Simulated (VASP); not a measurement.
# MoS2 in VASP: single point with PBEsol+D3(BJ)

Aim: the single point of MoS2 with PBEsol+D3(BJ).

Everything below comes from runs of VASP 6.6.1. Logs are shortened: lines on timing, memory, paths and dates and some standing lists are left out, and cuts for length are marked.

## Step 1: The cell of the first run

The cell holds a sheet with vacuum, 3 atoms: a = 3.117 Å, b = 3.117 Å, c = 30.040 Å, α = 90.00°, β = 90.00°, γ = 120.00°.

## Step 2: Single point, PBEsol+D3(BJ)

File INCAR:

```
SYSTEM = MoS2
PREC = Accurate
ENCUT = 400
EDIFF = 1E-6
ISMEAR = 0
SIGMA = 0.03
LREAL = .FALSE.
LASPH = .TRUE.
NELM = 120
ALGO = Normal
ISIF = 2
LWAVE = .FALSE.
LCHARG = .TRUE.
LDIPOL = .TRUE.
IDIPOL = 3
DIPOL = 0.5 0.5 0.285
GGA = PS
IVDW = 12
LELF = .TRUE.
LVHAR = .TRUE.
LVACPOTAV = .TRUE.
NBANDS = 20
GGA_COMPAT = .FALSE.
NELMDL = -8
```

File KPOINTS:

```
Automatic mesh
0
G
  12 12 1
  0 0 0
```

File POSCAR:

```
MoS2
1.0
    3.1168844532      0.0000000000      0.0000000000
   -1.5584422266      2.6993011171      0.0000000000
    0.0000000000      0.0000000000     30.0399999981
S Mo
2 1
Direct
    0.6666666667      0.3333333333      0.2328845255
    0.6666666667      0.3333333333      0.3370222655
    0.3333333333      0.6666666667      0.2849533955
```

Potentials or basis: VASP PAW PBE potentials, release 64 (S, Mo_sv).

On the command line:

```console
cat potpaw_PBE.64/S/POTCAR potpaw_PBE.64/Mo_sv/POTCAR > POTCAR
mpirun -np 1 vasp_std > vasp.out
```

OUTCAR:

```text
SYSTEM = MoS2
   PREC = Accurate
   ENCUT = 400
   EDIFF = 1E-6
   ISMEAR = 0
   LREAL = .FALSE.
   LASPH = .TRUE.
   NELM = 120
   ISIF = 2
   GGA = PS
   IVDW = 12
   NELMDL = -8
 IVDW          = 12

 ion  position               nearest neighbor table
   1  0.667  0.333  0.233-   3 2.38   3 2.38   3 2.38
   2  0.667  0.333  0.337-   3 2.38   3 2.38   3 2.38
   3  0.333  0.667  0.285-   1 2.38   2 2.38   1 2.38   2 2.38   1 2.38   2 2.38

  LATTYP: Found a hexagonal cell.
 ALAT       =     3.1168844532
 C/A-ratio  =     9.6378292006

  Lattice vectors:

 A1 = (   3.1168844532,   0.0000000000,   0.0000000000)
 A2 = (  -1.5584422266,   2.6993011171,   0.0000000000)
 A3 = (   0.0000000000,   0.0000000000,  30.0399999981)

Analysis of symmetry for initial positions (statically):
=====================================================================
 Subroutine PRICEL returns:
 Original cell was already a primitive cell.

 Routine SETGRP: Setting up the symmetry group for a
 hexagonal supercell.

 Subroutine GETGRP returns: Found 12 space group operations
 (whereof  6 operations were pure point group operations)
 out of a pool of 24 trial point group operations.

The static configuration has the point symmetry C_3v.
 The point group associated with its full space group is D_3h.

Analysis of symmetry for dynamics (positions and initial velocities):
=====================================================================
 Subroutine PRICEL returns:
 Original cell was already a primitive cell.

 Routine SETGRP: Setting up the symmetry group for a
 hexagonal supercell.

 Subroutine GETGRP returns: Found 12 space group operations
 (whereof  6 operations were pure point group operations)
 out of a pool of 24 trial point group operations.

The dynamic configuration has the point symmetry C_3v.
 The point group associated with its full space group is D_3h.

 Subroutine INISYM returns: Found 12 space group operations
 (whereof  6 operations are pure point group operations),
 and found     1 'primitive' translations

----------------------------------------------------------------------------------------

                                     Primitive cell

  volume of cell :     252.7388

  direct lattice vectors                    reciprocal lattice vectors
     3.116884453  0.000000000  0.000000000     0.320833196  0.185233132  0.000000000
    -1.558442227  2.699301117  0.000000000     0.000000000  0.370466264  0.000000000
     0.000000000  0.000000000 30.039999998     0.000000000  0.000000000  0.033288948

  length of vectors
     3.116884453  3.116884453 30.039999998     0.370466264  0.370466264  0.033288948

  position of ions in fractional coordinates (direct lattice)
     0.666666667  0.333333333  0.232884525
     0.666666667  0.333333333  0.337022266
     0.333333333  0.666666667  0.284953395

  ion indices of the primitive-cell ions
   primitive index   ion index
                 1           1
                 2           2
                 3           3

----------------------------------------------------------------------------------------

 KPOINTS: Automatic mesh

Automatic generation of k-mesh.
 Grid dimensions read from file:
 generate k-points for:   12   12    1

 Generating k-lattice:

  Cartesian coordinates                     Fractional coordinates (reciprocal lattice)
     0.026736100  0.015436094  0.000000000     0.083333333 -0.000000000  0.000000000
     0.000000000  0.030872189  0.000000000     0.000000000  0.083333333  0.000000000
     0.000000000  0.000000000  0.033288948     0.000000000  0.000000000  1.000000000

  Length of vectors
     0.030872189  0.030872189  0.033288948

  Shift w.r.t. Gamma in fractional coordinates (k-lattice)
     0.000000000  0.000000000  0.000000000

 Subroutine IBZKPT returns following result:
 ===========================================

 Found     19 irreducible k-points:

 Following reciprocal coordinates:
            Coordinates               Weight
  0.000000  0.000000  0.000000      1.000000
  0.083333  0.000000  0.000000      6.000000
  0.166667  0.000000  0.000000      6.000000
  0.250000  0.000000  0.000000      6.000000
  0.333333  0.000000  0.000000      6.000000
  0.416667  0.000000  0.000000      6.000000
[... 11 lines left out ...]
  0.333333  0.250000  0.000000     12.000000
  0.333333  0.333333  0.000000      2.000000
   k-points           NKPTS =     19   k-points in BZ     NKDIM =     19   number of bands    NBANDS=     20
   number of dos      NEDOS =    301   number of ions     NIONS =      3
   total plane-waves  NPLWV =  78400
   dimension x,y,z NGX =    20 NGY =   20 NGZ =  196
   dimension x,y,z NGXF=    40 NGYF=   40 NGZF=  392
   ions per type =               2   1
   NGX,Y,Z   is equivalent  to a cutoff of  10.67, 10.67, 10.85 a.u.
   NGXF,Y,Z  is equivalent  to a cutoff of  21.33, 21.33, 21.69 a.u.
 SYSTEM =  MoS2
   PREC   = accura    normal or accurate (medium, high low for compatibility)
   ISTART =      0    job   : 0-new  1-cont  2-samecut
   ICHARG =      2    charge: 1-file 2-atom 10-const
   ISPIN  =      1    spin polarized calculation?
   LNONCOLLINEAR =      F non collinear calculations
   LSORBIT =      F    spin-orbit coupling
   LASPH  =      T    aspherical Exc in radial PAW
   ENCUT  =  400.0 eV  29.40 Ry    5.42 a.u.   5.08  5.08 48.99*2*pi/ulx,y,z
   NELM   =    120;   NELMIN=  2; NELMDL= -8     # of ELM steps
   EDIFF  = 0.1E-05   stopping-criterion for ELM
   LREAL  =      F    real-space projection
   EDIFFG = 0.1E-04   stopping-criterion for IOM
   NSW    =      0    number of steps for IOM
   IBRION =     -1    ionic relax: 0-MD 1-quasi-New 2-CG
   NFREE  =      0    steps in history (QN), initial steepest desc. (CG)
   ISIF   =      2    stress and relaxation
   ISYM   =      2    0-nonsym 1-usesym 2-fastsym
   POTIM  = 0.5000    time-step for ionic-motion
   TEBEG  =    0.0;   TEEND  =   0.0 temperature during run
   PSTRESS=    0.0 pullay stress
   NELECT =      26.0000    total number of electrons
   NUPDOWN=      -1.0000    fix difference up-down
   EMIN   =  10.00;   EMAX   =-10.00  energy-range for DOS
   EFERMI =   0.00;   METHOD = LEGACY
   ISMEAR =     0;   SIGMA  =   0.03  broadening in eV -4-tet -1-fermi 0-gaus
   EFERMI_NEDOS =   21; number of points for ismear=-14 and -15
   IALGO  =     38    algorithm
   IMIX   =      4    mixing-type and parameters
     AMIX     =   0.40;   BMIX     =  1.00
     AMIX_MAG =   1.60;   BMIX_MAG =  1.00
  volume/ion in A,a.u.               =      84.25       568.52
  Fermi-wavevector in a.u.,A,eV,Ry     =   0.767082  1.449575  8.005875  0.588415
  Thomas-Fermi vector in A             =   1.867561
   LORBIT       =      0    0 simple, 1 ext, 2 COOP (PROOUT), +10 PAW based schemes
   GGA     = PS    functional components
   LHFCALC =     F    Hartree Fock is set to
   AEXX    =    0.0000 exact exchange contribution
   IVDW    =    12    specifies the selected vdW correction
   LEPSILON=     F    determine dielectric tensor
   LRPA    =     F    only Hartree local field effects (RPA)
 non-spin polarized calculation
 Gauss-broadening in eV      SIGMA  =   0.03
  energy-cutoff  :      400.00
  volume of cell :      252.74
 maximum number of plane-waves:      4627
   NGX = 11   NGY = 11   NGZ = 97

 dipolmoment           0.000000      0.000000     -0.000006 electrons x Angstroem

 number of electron      26.0000002 magnetization

 dipolmoment           0.000000      0.000000      0.000003 electrons x Angstroem

 Free energy of the ion-electron system (eV)
  ---------------------------------------------------
  ext. energy  EPLUGINS =         0.00000000
  ---------------------------------------------------
  free energy    TOTEN  =       -23.41710910 eV

  energy without entropy =      -23.41710910  energy(sigma->0) =      -23.41710910

 E-fermi :  -2.8935     XC(G=0):  -2.6211

 val. band max:       -3.2269138225   @ k =   0.3333   0.3333   0.0000
 cond. band min:      -1.3260886219   @ k =   0.3333   0.3333   0.0000
 fundamental gap:      1.9008252005
 Fermi energy:        -2.8935092932

 k-point     1 :       0.0000    0.0000    0.0000
  band No.  band energies     occupation
      1     -63.9056      2.00000
      2     -38.1392      2.00000
      3     -37.8426      2.00000
      4     -37.8426      2.00000
      5     -17.5325      2.00000
      6     -16.1748      2.00000
[... 12 lines left out ...]
     19       2.3772      0.00000
     20       2.7444      0.00000

 k-point     2 :       0.0833    0.0000    0.0000
  band No.  band energies     occupation
      1     -63.9022      2.00000
      2     -38.1328      2.00000
      3     -37.8748      2.00000
      4     -37.8499      2.00000
      5     -17.4192      2.00000
      6     -16.1277      2.00000
[... 12 lines left out ...]
     19       2.5194      0.00000
     20       2.8948      0.00000

 k-point     3 :       0.1667    0.0000    0.0000
  band No.  band energies     occupation
      1     -63.8931      2.00000
      2     -38.1153      2.00000
      3     -37.9623      2.00000
      4     -37.8697      2.00000
      5     -17.0963      2.00000
      6     -15.9937      2.00000
[... 12 lines left out ...]
     19       2.9359      0.00000
     20       3.3246      0.00000

 k-point     4 :       0.2500    0.0000    0.0000
  band No.  band energies     occupation
      1     -63.8805      2.00000
      2     -38.0912      2.00000
      3     -38.0800      2.00000
      4     -37.8966      2.00000
      5     -16.6156      2.00000
      6     -15.7958      2.00000
[... 314 lines left out ...]
 k-point    18 :       0.3333    0.2500    0.0000
  band No.  band energies     occupation
      1     -63.8507      2.00000
      2     -38.2292      2.00000
      3     -38.0864      2.00000
      4     -38.0342      2.00000
      5     -15.2003      2.00000
      6     -15.1869      2.00000
[... 12 lines left out ...]
     19       5.0964      0.00000
     20       6.1651      0.00000

 k-point    19 :       0.3333    0.3333    0.0000
  band No.  band energies     occupation
      1     -63.8490      2.00000
      2     -38.1938      2.00000
      3     -38.1414      2.00000
      4     -38.0310      2.00000
      5     -15.1382      2.00000
      6     -15.1086      2.00000
[... 12 lines left out ...]
     19       4.3902      0.00000
     20       6.4558      0.00000

------------------------ aborting loop because EDIFF is reached ----------------------------------------

 Edisp (eV)   -0.74966

 E8    (eV) :    -0.4917

  FORCE on cell =-STRESS in cart. coord.  units (eV):
  Direction    XX          YY          ZZ          XY          YZ          ZX
  --------------------------------------------------------------------------------------
  -------------------------------------------------------------------------------------
  Total      -0.09252    -0.09252    -0.11329     0.00000     0.00000     0.00000
  in kB      -0.58652    -0.58652    -0.71815     0.00000     0.00000     0.00000
  external pressure =       -0.63 kB  Pullay stress =        0.00 kB

 VOLUME and BASIS-vectors are now :
 -----------------------------------------------------------------------------
  energy-cutoff  :      400.00
  volume of cell :      252.74
      direct lattice vectors                 reciprocal lattice vectors
     3.116884453  0.000000000  0.000000000     0.320833196  0.185233132  0.000000000
    -1.558442227  2.699301117  0.000000000     0.000000000  0.370466264  0.000000000
     0.000000000  0.000000000 30.039999998     0.000000000  0.000000000  0.033288948

 POSITION                                       TOTAL-FORCE (eV/Angst)
 -----------------------------------------------------------------------------------
      1.55844      0.89977      6.99585         0.000000      0.000000     -0.000680
      1.55844      0.89977     10.12415         0.000000      0.000000      0.000680
     -0.00000      1.79953      8.56000        -0.000000      0.000000      0.000000
 -----------------------------------------------------------------------------------
    total drift:                                0.000001     -0.000001      0.000044

  FREE ENERGIE OF THE ION-ELECTRON SYSTEM (eV)
  ---------------------------------------------------
  free  energy   TOTEN  =       -24.1667658934 eV

  energy  without entropy=      -24.1667658934  energy(sigma->0) =      -24.16676589

 vacuum level on the upper side and lower side of the slab         2.681         2.680
```

Wall time 2 min (1 thread of Intel Xeon 8481C, shared host); peak memory 0.3 GiB.

What came out:

```
Free energy                : -24.1668 eV
Band gap on the k mesh     : 1.90 eV
Dispersion energy per atom : -0.250 eV
```

Caveat: the PAW data sets were made with another functional, which shifts forces and pressure a little.
